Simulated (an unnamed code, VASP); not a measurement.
# One calculation of TiCo2, two programs

```xyz
6
Lattice="0.0000 3.3287 3.3287 3.3287 0.0000 3.3287 3.3287 3.3287 0.0000" Properties=species:S:1:pos:R:3 pbc="T T T"
Ti    3.3287    3.3287    3.3287
Ti    4.9930    4.9930    4.9930
Co    0.8322    0.8322    0.8322
Co    0.8322    2.4965    2.4965
Co    2.4965    2.4965    0.8322
Co    2.4965    0.8322    2.4965
```

Alike in both runs: task single point; functional r2SCAN; k mesh 10 × 10 × 10; occupations gaussian, width 0.1 eV; collinear spin.

|  | VASP | unnamed code |
| --- | --- | --- |
| version | VASP 6.6.1 | unnamed code |
| potentials or method | VASP PAW PBE potentials, release 64 (Ti_sv, Co), cutoff 520 eV | scalar-relativistic, plane waves, PAW |
| valence electrons in the cell | 60 | 92 |

The unnamed code gave:

| Property | Result |
| --- | --- |
| gap on the k mesh at the Fermi level (eV) | none |
| pressure (GPa) | 2.5 |
| net moment per atom (μB) | 0.68 |
| size of the moment on the site where the two differ most (μB) | 1.51 |

**Question.** Estimate VASP's values.

**Answer.** gap on the k mesh at the Fermi level (eV): none; pressure (GPa): 2.5; net moment per atom (μB): 0.67; size of the moment on the site where the two differ most (μB): 1.46.

VASP's potentials were made for PBE, not for r2SCAN. Site moments also hang on the region over which each program counts them. A gap of «none» marks a metal or a gap that the smearing closes. VASP's potentials hold 60 valence electrons a cell and the unnamed code's 92, so a difference there can come from the potentials and not from the codes. The unnamed code's warnings: moment headroom below auto, stability check not made.

Run times:

|  | VASP | unnamed code |
| --- | --- | --- |
| wall time | not given | 280 s |
| run on | 1 core | 1 thread |
| processor | Intel Xeon 6975P-C (Granite Rapids) | Arm Neoverse V2 |
| launch command | `mpirun -np 1 vasp_std > vasp.out` | `dft run input.yaml --threads 1 --pin off --max-ram 2560MiB --backend cpu --events-out ev --progress --plain --runs-dir out` |

Each run was timed once on a host shared with other jobs, which can slow it. A time includes anything else that the run computed. The unnamed code was a development build. These times show the scale of the cost.
